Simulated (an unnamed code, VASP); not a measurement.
## Pt in VASP and in the unnamed code

Contents of INCAR:

```
PREC = Accurate ; ENCUT = 600
EDIFF = 1E-6 ; ISMEAR = 0
SIGMA = 0.1 ; LREAL = F
LASPH = T ; NELM = 80
ALGO = Fast ; ISIF = 3
LWAVE = F ; LCHARG = F
GGA = PS ; IBRION = 2
NSW = 65 ; EDIFFG = -0.01
```

KPOINTS

```
Automatic mesh
0
Gamma
  18 18 7
```

File POSCAR:

```
Pt
1.0
    2.7252000919      0.0000000000      0.0000000000
   -1.3626000460      2.3600925100      0.0000000000
    0.0000000000      0.0000000000      7.0598949883
Pt
3
Direct
    0.0000000000      0.0000000000      0.0000000000
    0.3333333333      0.6666666667      0.3333333333
    0.6666666667      0.3333333333      0.6666666667
```

Input for the unnamed code:

```yaml
crystal:
  lattice:
    - [2.7252000919, 0.0, 0.0]
    - [-1.362600046, 2.36009251, 0.0]
    - [0.0, 0.0, 7.0598949883]
  atoms:
    - { symbol: Pt, position: [0.0, 0.0, 0.0] }
    - { symbol: Pt, position: [0.3333333333, 0.6666666667, 0.3333333333] }
    - { symbol: Pt, position: [0.6666666667, 0.3333333333, 0.6666666667] }
basis:
  ecutwfc: 420
kpoints:
  mp_grid: { grid: [18, 18, 7] }
hamiltonian:
  xc: pbesol
scf:
  occupations: { method: gaussian, width: 0.1 }
output:
  forces: true
  stress: true
  eigenvalues: true
  populations: true
relax:
  adjacent_minimum: "off"
  f_tol: 0.01
  max_steps: 45
  cell: { stress_tol: 0.05 }
```

Alike in both runs: task relaxation of cell and atoms; functional PBEsol; k mesh 18 × 18 × 7; occupations gaussian, width 0.1 eV; no spin polarisation.

|  | VASP | unnamed code |
| --- | --- | --- |
| version | VASP 6.6.1 | unnamed code |
| potentials or method | VASP PAW PBE potentials, release 64 (Pt) | scalar-relativistic, plane waves, PAW |
| plane-wave cutoff (eV) | 600 | 420 |
| valence electrons in the cell | 30 | 54 |

The unnamed code gave:

```
gap on the k mesh at the Fermi level, each at its own relaxed structure (eV)  : none
relaxed volume (Å³/atom)                                                      : 15.04
relaxed length of the cell vector where the two differ most in proportion (Å) : 2.770
```

Question: Estimate VASP's values.

Answer: gap on the k mesh at the Fermi level, each at its own relaxed structure (eV): none; relaxed volume (Å³/atom): 15.02; relaxed length of the cell vector where the two differ most in proportion (Å): 2.769.

VASP's potentials were made for PBE, not for PBEsol. A gap of «none» marks a metal or a gap that the smearing closes. VASP's potentials hold 30 valence electrons a cell and the unnamed code's 54, so a difference there can come from the potentials and not from the codes.

Spin-orbit coupling is off throughout.

How long it took:

- unnamed code: 77 s of wall time on 1 thread of an Arm Neoverse V1, started by `dft run input.yaml --threads 1 --pin off --max-ram 2560MiB --backend cpu --events-out ev --progress --plain --runs-dir out`.

Each time is that of a single run on a shared host, so it is rough. The unnamed code's time covers its whole relaxation, of 5 steps. The unnamed code was a development build.
